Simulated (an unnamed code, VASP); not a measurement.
# Rh: VASP beside the unnamed code

```
Rh
1.0
     0.00000    1.90155    1.90155
     1.90155    0.00000    1.90155
     1.90155    1.90155    0.00000
Rh
1
Direct
  0.00000 0.00000 0.00000
```

Alike in both runs: task relaxation of cell and atoms; functional RPBE; k mesh 14 × 14 × 14; occupations fermi-dirac, width 0.05 eV; collinear spin.

```csv
,VASP,unnamed code
version,VASP 6.6.1,unnamed code
potentials or method,"VASP PAW PBE potentials, release 64 (Rh_pv)","plane waves (420 eV) with PAW, scalar-relativistic"
plane-wave cutoff (eV),600,420
valence electrons in the cell,15,17
```

```tsv
	VASP	unnamed code	unnamed code less VASP
net moment per atom (μB)	0.00	0.00	0.000
relaxed volume (Å³/atom)	14.31	14.31	-0.003
relaxed length of the cell vector where the two differ most in proportion (Å)	2.725	2.725	-0.0002
```

VASP's potentials were made for PBE, not for RPBE. VASP's potentials hold 15 valence electrons a cell and the unnamed code's 17, so a difference there can come from the potentials and not from the codes. The unnamed code's warnings: seeded moment not kept.
